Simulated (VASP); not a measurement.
# MoW3 (Fm-3m) in VASP: notebook

MoW3 is run at these levels: PBE; tasks: single point.

Program: VASP 6.6.1. These are calculated values, not measurements. Logs are shortened: lines on timing, memory, paths and dates and some standing lists are left out, and cuts for length are marked.

## (1) The cell of the first run

Symmetry: Fm-3m, No. 225, cubic system. The conventional cell has a = 6.355 Å, b = 6.355 Å, c = 6.355 Å, α = 90.00°, β = 90.00°, γ = 90.00°. Within 3.6 Å of Mo (site symmetry m-3m) lie 14 W at 2.75 to 3.18 Å. Within 3.6 Å of W (site symmetry -43m) lie 4 Mo at 2.75 Å and 10 W at 2.75 to 3.18 Å. Within 3.6 Å of W (site symmetry m-3m) lie 8 W at 2.75 Å and 6 Mo at 3.18 Å.

The cell was generated, and may not be a known phase.

## (2) Single point, PBE

File INCAR:

```
PREC = Accurate
ENCUT = 500
EDIFF = 1E-6
ISMEAR = 0
SIGMA = 0.2
LREAL = F
LASPH = T
NELM = 120
ALGO = Normal
ISIF = 2
LWAVE = F
LCHARG = F
GGA = PE
NBANDS = 36
GGA_COMPAT = F
```

File KPOINTS:

```
Automatic mesh
0
Gamma
  5 5 5
```

File POSCAR:

```
MoW3
1.0
    0.0000000000      3.1775804390      3.1775804390
    3.1775804390      0.0000000000      3.1775804390
    3.1775804390      3.1775804390      0.0000000000
Mo W
1 3
Direct
    0.5000000000      0.5000000000      0.5000000000
    0.2500000000      0.2500000000      0.2500000000
    0.7500000000      0.7500000000      0.7500000000
    0.0000000000      0.0000000000      0.0000000000
```

Potentials or basis: VASP PAW PBE potentials, release 64 (Mo_sv, W_sv).

Launch:

```console
$ cat potpaw_PBE.64/Mo_sv/POTCAR potpaw_PBE.64/W_sv/POTCAR > POTCAR
$ mpirun -np 1 vasp_std > vasp.out
```

OUTCAR:

```text
PREC = Accurate
   ENCUT = 500
   EDIFF = 1E-6
   ISMEAR = 0
   LREAL = F
   LASPH = T
   NELM = 120
   ISIF = 2
   GGA = PE

 ion  position               nearest neighbor table
   1  0.500  0.500  0.500-   2 2.75   3 2.75   2 2.75   2 2.75   2 2.75   3 2.75   3 2.75   3 2.75
                             4 3.18   4 3.18   4 3.18   4 3.18   4 3.18   4 3.18
   2  0.250  0.250  0.250-   1 2.75   4 2.75   4 2.75   4 2.75   4 2.75   1 2.75   1 2.75   1 2.75
                             3 3.18   3 3.18   3 3.18   3 3.18   3 3.18   3 3.18
   3  0.750  0.750  0.750-   1 2.75   4 2.75   1 2.75   1 2.75   1 2.75   4 2.75   4 2.75   4 2.75
                             2 3.18   2 3.18   2 3.18   2 3.18   2 3.18   2 3.18
   4  0.000  0.000  0.000-   2 2.75   3 2.75   3 2.75   3 2.75   3 2.75   2 2.75   2 2.75   2 2.75
                             1 3.18   1 3.18   1 3.18   1 3.18   1 3.18   1 3.18

  LATTYP: Found a face centered cubic cell.
 ALAT       =     6.3551608780

  Lattice vectors:

 A1 = (   0.0000000000,   3.1775804390,   3.1775804390)
 A2 = (   3.1775804390,   0.0000000000,   3.1775804390)
 A3 = (   3.1775804390,   3.1775804390,   0.0000000000)

Analysis of symmetry for initial positions (statically):
=====================================================================
 Subroutine PRICEL returns:
 Original cell was already a primitive cell.

 Routine SETGRP: Setting up the symmetry group for a
 face centered cubic supercell.

 Subroutine GETGRP returns: Found 48 space group operations
 (whereof 48 operations were pure point group operations)
 out of a pool of 48 trial point group operations.

The static configuration has the point symmetry O_h .

Analysis of symmetry for dynamics (positions and initial velocities):
=====================================================================
 Subroutine PRICEL returns:
 Original cell was already a primitive cell.

 Routine SETGRP: Setting up the symmetry group for a
 face centered cubic supercell.

 Subroutine GETGRP returns: Found 48 space group operations
 (whereof 48 operations were pure point group operations)
 out of a pool of 48 trial point group operations.

The dynamic configuration has the point symmetry O_h .

 Subroutine INISYM returns: Found 48 space group operations
 (whereof 48 operations are pure point group operations),
 and found     1 'primitive' translations

----------------------------------------------------------------------------------------

                                     Primitive cell

[... 80 lines left out ...]
   LREAL  =      F    real-space projection
   EDIFFG = 0.1E-04   stopping-criterion for IOM
   NSW    =      0    number of steps for IOM
   IBRION =     -1    ionic relax: 0-MD 1-quasi-New 2-CG
   NFREE  =      0    steps in history (QN), initial steepest desc. (CG)
   ISIF   =      2    stress and relaxation
   ISYM   =      2    0-nonsym 1-usesym 2-fastsym
   POTIM  = 0.5000    time-step for ionic-motion
   TEBEG  =    0.0;   TEEND  =   0.0 temperature during run
   PSTRESS=    0.0 pullay stress
   NELECT =      56.0000    total number of electrons
   NUPDOWN=      -1.0000    fix difference up-down
   EMIN   =  10.00;   EMAX   =-10.00  energy-range for DOS
   EFERMI =   0.00;   METHOD = LEGACY
   ISMEAR =     0;   SIGMA  =   0.20  broadening in eV -4-tet -1-fermi 0-gaus
   EFERMI_NEDOS =   21; number of points for ismear=-14 and -15
   IALGO  =     38    algorithm
   IMIX   =      4    mixing-type and parameters
     AMIX     =   0.40;   BMIX     =  1.00
     AMIX_MAG =   1.60;   BMIX_MAG =  1.00
  volume/ion in A,a.u.               =      16.04       108.26
  Fermi-wavevector in a.u.,A,eV,Ry     =   1.564459  2.956400 33.300710  2.447533
  Thomas-Fermi vector in A             =   2.667080
   LORBIT       =      0    0 simple, 1 ext, 2 COOP (PROOUT), +10 PAW based schemes
   GGA     = PE    functional components
   LHFCALC =     F    Hartree Fock is set to
   AEXX    =    0.0000 exact exchange contribution
   IVDW    =     0    specifies the selected vdW correction
   LEPSILON=     F    determine dielectric tensor
   LRPA    =     F    only Hartree local field effects (RPA)
 non-spin polarized calculation
 Gauss-broadening in eV      SIGMA  =   0.20
  energy-cutoff  :      500.00
  volume of cell :       64.17
 maximum number of plane-waves:      1642
 NGX is ok and might be reduce to    36
   NGX = 17   NGY = 17   NGZ = 17

 number of electron      56.0000007 magnetization

 Free energy of the ion-electron system (eV)
  ---------------------------------------------------
  ext. energy  EPLUGINS =         0.00000000
  ---------------------------------------------------
  free energy    TOTEN  =       -49.85454843 eV

  energy without entropy =      -49.81544986  energy(sigma->0) =      -49.83499915

 E-fermi :  11.5832     XC(G=0): -13.4926

 val. band max:       11.5477737723   @ k =  -0.4000   0.4000   0.0000
 cond. band min:      11.6645475477   @ k =   0.4000   0.4000   0.0000
 fundamental gap:      0.1167737753
 Fermi energy:        11.5831712078

 k-point     1 :       0.0000    0.0000    0.0000
  band No.  band energies     occupation
      1     -62.6737      2.00000
      2     -62.6180      2.00000
      3     -62.4421      2.00000
      4     -49.5649      2.00000
      5     -27.0470      2.00000
      6     -27.0470      2.00000
[... 379 lines left out ...]
     35      14.6917      0.00000
     36      14.8275      0.00000

------------------------ aborting loop because EDIFF is reached ----------------------------------------

  FORCE on cell =-STRESS in cart. coord.  units (eV):
  Direction    XX          YY          ZZ          XY          YZ          ZX
  --------------------------------------------------------------------------------------
  -------------------------------------------------------------------------------------
  Total        0.1800732      0.1800732      0.1800732     -0.0000000      0.0000000      0.0000000
  in kB        4.4961414      4.4961414      4.4961414     -0.0000000      0.0000000      0.0000000
  external PRESSURE =       4.4961414 kB  Pullay stress =       0.0000000 kB

 VOLUME and BASIS-vectors are now :
 -----------------------------------------------------------------------------
  energy-cutoff  :      500.00
  volume of cell :       64.17
      direct lattice vectors                 reciprocal lattice vectors
     0.000000000  3.177580439  3.177580439    -0.157352429  0.157352429  0.157352429
     3.177580439  0.000000000  3.177580439     0.157352429 -0.157352429  0.157352429
     3.177580439  3.177580439  0.000000000     0.157352429  0.157352429 -0.157352429

 POSITION                                       TOTAL-FORCE (eV/Angst)
 -----------------------------------------------------------------------------------
      3.17758      3.17758      3.17758        -0.000000      0.000000      0.000000
      1.58879      1.58879      1.58879         0.000000      0.000000     -0.000000
      4.76637      4.76637      4.76637        -0.000000     -0.000000     -0.000000
      0.00000      0.00000      0.00000        -0.000000      0.000000      0.000000
 -----------------------------------------------------------------------------------
    total drift:                                0.000000      0.000000      0.000000

  FREE ENERGIE OF THE ION-ELECTRON SYSTEM (eV)
  ---------------------------------------------------
  free  energy   TOTEN  =       -49.8545484303 eV

  energy  without entropy=      -49.8154498605  energy(sigma->0) =      -49.83499915
```

OSZICAR:

```text
N       E                     dE             d eps       ncg     rms          rms(c)
DAV:   1     0.697292091415E+03    0.69729E+03   -0.31432E+04   720   0.175E+03
DAV:   2    -0.164077336608E+02   -0.71370E+03   -0.69862E+03   768   0.563E+02
DAV:   3    -0.516657902156E+02   -0.35258E+02   -0.34276E+02   864   0.121E+02
DAV:   4    -0.524079102467E+02   -0.74212E+00   -0.73660E+00   868   0.171E+01
DAV:   5    -0.524172093799E+02   -0.92991E-02   -0.92931E-02   856   0.208E+00    0.379E+01
DAV:   6    -0.503427384440E+02    0.20745E+01   -0.36105E+00   828   0.135E+01    0.141E+01
DAV:   7    -0.499350331603E+02    0.40771E+00   -0.18461E+00   856   0.883E+00    0.195E+00
DAV:   8    -0.498679633369E+02    0.67070E-01   -0.38202E-01   884   0.305E+00    0.122E+00
DAV:   9    -0.498580343005E+02    0.99290E-02   -0.47814E-02   828   0.157E+00    0.620E-01
DAV:  10    -0.498545620744E+02    0.34722E-02   -0.13722E-02   868   0.103E+00    0.211E-01
DAV:  11    -0.498545611130E+02    0.96142E-06   -0.84242E-04   944   0.235E-01    0.761E-02
DAV:  12    -0.498545477842E+02    0.13329E-04   -0.81150E-05   844   0.687E-02    0.138E-02
DAV:  13    -0.498545484303E+02   -0.64610E-06   -0.49081E-06   796   0.213E-02
   1 F= -.49854548E+02 E0= -.49834999E+02  d E =-.390986E-01
```

Run time: 32 s. Hardware: 1 thread of Intel Xeon 8481C, shared host; peak memory 0.21 GiB.

What came out:

```
Free energy            : -49.8545 eV
Pressure               : 0.4 GPa
Band gap on the k mesh : zero (bands 28 and 29 overlap by 0.40 eV)
```

Levels at points of the mesh, in eV from the Fermi level:
```
           k point  band 25  band 26  band 27  band 28  band 29  band 30  band 31  band 32
(0.00, 0.00, 0.00)    -2.88    -1.32    -1.32    -1.32     1.86     1.86     2.85     2.85
```

Caveat: spin-orbit coupling is left out, which moves the levels of the heavy elements.

## (3) Single point, PBE

File INCAR:

```
SYSTEM = MoW3
ALGO = Normal
EDIFF = 1E-6
ENCUT = 500
GGA = PE
GGA_COMPAT = .FALSE.
ISIF = 2
ISMEAR = 0
LASPH = .TRUE.
LCHARG = .TRUE.
LELF = .TRUE.
LREAL = .FALSE.
LVHAR = .TRUE.
LWAVE = .FALSE.
NBANDS = 36
NELM = 120
PREC = Accurate
SIGMA = 0.1
```

File KPOINTS:

```
k-points
0
G
  6 6 6
  0 0 0
```

File POSCAR:

```
MoW3
1.0
    0.0000000000      3.1775607250      3.1775607250
    3.1775607250      0.0000000000      3.1775607250
    3.1775607250      3.1775607250      0.0000000000
Mo W
1 3
Direct
    0.0000000000      0.0000000000      0.0000000000
    0.7500000000      0.7500000000      0.7500000000
    0.5000000000      0.5000000000      0.5000000000
    0.2500000000      0.2500000000      0.2500000000
```

Potentials or basis: VASP PAW PBE potentials, release 64 (Mo_sv, W_sv).

Launch:

```console
$ cat potpaw_PBE.64/Mo_sv/POTCAR potpaw_PBE.64/W_sv/POTCAR > POTCAR
$ mpirun -np 1 vasp_std > vasp.out
```

OUTCAR:

```text
SYSTEM = MoW3
   EDIFF = 1E-6
   ENCUT = 500
   GGA = PE
   ISIF = 2
   ISMEAR = 0
   LASPH = .TRUE.
   LREAL = .FALSE.
   NELM = 120
   PREC = Accurate

 ion  position               nearest neighbor table
   1  0.000  0.000  0.000-   2 2.75   2 2.75   2 2.75   2 2.75   4 2.75   4 2.75   4 2.75   4 2.75
                             3 3.18   3 3.18   3 3.18   3 3.18   3 3.18   3 3.18
   2  0.750  0.750  0.750-   3 2.75   3 2.75   3 2.75   1 2.75   3 2.75   1 2.75   1 2.75   1 2.75
                             4 3.18   4 3.18   4 3.18   4 3.18   4 3.18   4 3.18
   3  0.500  0.500  0.500-   4 2.75   4 2.75   4 2.75   2 2.75   4 2.75   2 2.75   2 2.75   2 2.75
                             1 3.18   1 3.18   1 3.18   1 3.18   1 3.18   1 3.18
   4  0.250  0.250  0.250-   1 2.75   1 2.75   1 2.75   1 2.75   3 2.75   3 2.75   3 2.75   3 2.75
                             2 3.18   2 3.18   2 3.18   2 3.18   2 3.18   2 3.18

  LATTYP: Found a face centered cubic cell.
 ALAT       =     6.3551214500

  Lattice vectors:

 A1 = (   0.0000000000,   3.1775607250,   3.1775607250)
 A2 = (   3.1775607250,   0.0000000000,   3.1775607250)
 A3 = (   3.1775607250,   3.1775607250,   0.0000000000)

Analysis of symmetry for initial positions (statically):
[... 168 lines left out ...]

 E-fermi :  11.4601     XC(G=0): -13.4963

 val. band max:       11.4423747077   @ k =  -0.1667   0.1667   0.0000
 cond. band min:      11.6566107198   @ k =   0.3333   0.1667   0.0000
 fundamental gap:      0.2142360121
 Fermi energy:        11.4601126985

 k-point     1 :       0.0000    0.0000    0.0000
  band No.  band energies     occupation
      1     -62.6947      2.00000
      2     -62.6387      2.00000
      3     -62.4650      2.00000
      4     -49.5946      2.00000
      5     -27.0660      2.00000
      6     -27.0660      2.00000
[... 613 lines left out ...]
     35      14.8145      0.00000
     36      15.0984      0.00000

------------------------ aborting loop because EDIFF is reached ----------------------------------------

  FORCE on cell =-STRESS in cart. coord.  units (eV):
  Direction    XX          YY          ZZ          XY          YZ          ZX
  --------------------------------------------------------------------------------------
  -------------------------------------------------------------------------------------
  Total        0.3721995      0.3721995      0.3721995      0.0000000      0.0000000     -0.0000000
  in kB        9.2934040      9.2934040      9.2934040      0.0000000      0.0000000     -0.0000000
  external PRESSURE =       9.2934040 kB  Pullay stress =       0.0000000 kB

 VOLUME and BASIS-vectors are now :
 -----------------------------------------------------------------------------
  energy-cutoff  :      500.00
  volume of cell :       64.17
      direct lattice vectors                 reciprocal lattice vectors
     0.000000000  3.177560725  3.177560725    -0.157353405  0.157353405  0.157353405
     3.177560725  0.000000000  3.177560725     0.157353405 -0.157353405  0.157353405
     3.177560725  3.177560725  0.000000000     0.157353405  0.157353405 -0.157353405

 POSITION                                       TOTAL-FORCE (eV/Angst)
 -----------------------------------------------------------------------------------
      0.00000      0.00000      0.00000        -0.000000      0.000000     -0.000000
      4.76634      4.76634      4.76634         0.000000      0.000000     -0.000000
      3.17756      3.17756      3.17756        -0.000000      0.000000     -0.000000
      1.58878      1.58878      1.58878        -0.000000     -0.000000      0.000000
 -----------------------------------------------------------------------------------
    total drift:                                0.000000      0.000000      0.000000

  FREE ENERGIE OF THE ION-ELECTRON SYSTEM (eV)
  ---------------------------------------------------
  free  energy   TOTEN  =       -49.8310269435 eV

  energy  without entropy=      -49.8263082260  energy(sigma->0) =      -49.82866758
```

It used 29 s of CPU time on 1 thread of Intel(R) Xeon(R) Processor (Emerald Rapids) (shared host).

What came out:

```
Free energy            : -49.8310 eV
Pressure               : 0.9 GPa
Band gap on the k mesh : zero (bands 28 and 29 overlap by 0.43 eV)
```

Caveat: spin-orbit coupling is left out, which moves the levels of the heavy elements.

The gap in the log of VASP goes by the Fermi energy; the results here count the filled bands.